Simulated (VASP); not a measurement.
Write the native input for VASP 6.6.1 that does the following.

```yaml
Task: single point
Functional: PBE
Potentials_or_basis: VASP PAW PBE potentials, release 64 (Ti_sv, Te)
Cutoff: 500 eV
k_mesh: 8 × 8 × 4
Occupations: fermi-dirac, width 0.2 eV
Spin: no spin polarisation
Dipole_correction: no
Further_INCAR_settings: ALGO = Normal; EDIFF = 1e-06; NBANDS = 19
```

The structure of TiTe2 lies in POSCAR:

```
TiTe2
1.0
    3.6734679966      0.0000000000      0.0000000000
   -1.8367339983      3.1813166536      0.0000000000
    0.0000000000      0.0000000000      6.3198821928
Ti Te
1 2
Direct
    0.0000000000      0.0000000000      0.0000000000
    0.6666666667      0.3333333333      0.2628000000
    0.3333333333      0.6666666667      0.7372000000
```

These files were run (other wordings do the same):

INCAR

```
PREC     = Accurate       # precision mode
ENCUT    = 500            # plane-wave cutoff, eV
EDIFF    = 1E-6           # SCF threshold, eV
ISMEAR   = -1             # smearing method
SIGMA    = 0.2            # smearing width, eV
LREAL    = False          # projectors in reciprocal space
LASPH    = True           # aspherical terms in the spheres
NELM     = 120            # most SCF steps
ALGO     = Normal         # electronic algorithm
ISIF     = 2              # what is computed and relaxed
LWAVE    = False          # write WAVECAR
LCHARG   = True           # write CHGCAR
GGA      = PE             # functional
LELF     = True           # ELF
LVHAR    = True         
NBANDS   = 19             # bands
GGA_COMPAT= False
```

KPOINTS

```
Automatic mesh
0
Gamma
  8 8 4
```

Potentials or basis: VASP PAW PBE potentials, release 64 (Ti_sv, Te).

Run with:

```bash
$ cat potpaw_PBE.64/Ti_sv/POTCAR potpaw_PBE.64/Te/POTCAR > POTCAR
$ mpirun -np 1 vasp_std > vasp.out
```

Results of the run:

The pressure is 7.4 GPa, the largest force is 0.839 eV/Å and the band gap on the k mesh is zero (bands 12 and 13 overlap by 0.81 eV).

Caveat: the cell stands under pressure; spin-orbit coupling is left out, which moves the levels of the heavy elements; this functional lacks dispersion, which binds layers or chains, so the pressure and a relaxed spacing across them are unreliable.

Run time: 35 s on 1 thread of Intel(R) Xeon(R) Processor (Emerald Rapids), on a shared host, peak memory 0.21 GiB.
